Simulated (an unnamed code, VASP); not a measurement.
Zn: VASP beside the unnamed code

```xyz
2
Lattice="2.6144 0.0000 0.0000 -1.3072 2.2641 0.0000 0.0000 0.0000 4.8732" Properties=species:S:1:pos:R:3 pbc="T T T"
Zn    0.0000    1.5094    1.2183
Zn    1.3072    0.7547    3.6549
```

Alike in both runs: task relaxation of cell and atoms; functional LDA; k mesh 15 × 15 × 8; occupations gaussian, width 0.1 eV; no spin polarisation.

```csv
,VASP,unnamed code
version,VASP 6.6.1,unnamed code
potentials or method,"VASP PAW LDA potentials, release 64 (Zn), cutoff 600 eV","scalar-relativistic, plane waves, PAW"
valence electrons in the cell,24,24
```

```csv
,VASP,unnamed code,unnamed code less VASP
"gap on the k mesh at the Fermi level, each at its own relaxed structure (eV)",none,none,-
relaxed volume (Å³/atom),13.76,13.68,-0.085
relaxed cell length with the largest relative difference (Å),2.555,2.549,-0.0059
```

LDA's correlation is that of Perdew and Zunger in VASP and of Perdew and Wang (1992) in the unnamed code. A gap of «none» marks a metal or a gap that the smearing closes.

Cost of the runs:

|  | VASP | unnamed code |
| --- | --- | --- |
| wall time | not given | 7.6 s |
| run on | 1 core | 4 threads |
| processor | Intel Xeon 6975P-C (Granite Rapids) | Intel Xeon Platinum 8375C (Ice Lake) |
| launch command | `mpirun -np 1 vasp_std > vasp.out` | `dft run input.yaml --threads 4 --pin off --max-ram 10240MiB --backend cpu --events-out ev --progress --plain --runs-dir out` |

Each time is that of a single run on a shared host, so it is rough. The unnamed code's time covers its whole relaxation, of 6 steps. The unnamed code was a development build. These times show the scale of the cost.
